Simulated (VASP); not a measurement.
A run of VASP 6.6.1 is set up as follows.

The input INCAR:

```
SYSTEM = Mg2F
  ALGO = Normal
  EDIFF = 1E-7
  ENCUT = 520
  GGA = PE
  ISIF = 2
  ISMEAR = 1
  LASPH = .TRUE.
  LCHARG = .FALSE.
  LREAL = .FALSE.
  LWAVE = .FALSE.
  NBANDS = 20
  NELM = 100
  PREC = Accurate
  SIGMA = 0.2938
```

File KPOINTS:

```
k-points
0
G
  11 11 4
  0 0 0
```

Contents of POSCAR:

```
Mg2F
1.0
    3.0173000000      0.0000000000      0.0000000000
    0.0000000000      3.0173000000      0.0000000000
    0.0000000000      0.0000000000      8.7899530000
Mg F
4 2
Direct
    0.2500000000      0.2500000000      0.7553000000
    0.7500000000      0.7500000000      0.2447000000
    0.2500000000      0.2500000000      0.0776000000
    0.7500000000      0.7500000000      0.9224000000
    0.2500000000      0.2500000000      0.3665000000
    0.7500000000      0.7500000000      0.6335000000
```

Potentials or basis: VASP PAW PBE potentials, release 64 (Mg, F).

Run with:

```console
$ cat potpaw_PBE.64/Mg/POTCAR potpaw_PBE.64/F/POTCAR > POTCAR
$ mpirun -np 1 vasp_std > vasp.out
```

(1) Predict the band gap on the k mesh.

(2) Predict the pressure.

(3) Predict the largest force.

Results:

(1) zero (bands 11 and 12 overlap by 1.55 eV).

(2) 24.7 GPa.

(3) 3.993 eV/Å.

Caveat: the cell stands under pressure; forces of over 1 eV/Å act on the atoms, so gaps and moduli don't describe the material at rest.

A run of the PBE single point behind this (6 atoms in its input) needed 62 s of wall time on one MPI rank of Intel Xeon Platinum 8259CL (Skylake/Cascade Lake). The host was shared with other jobs.
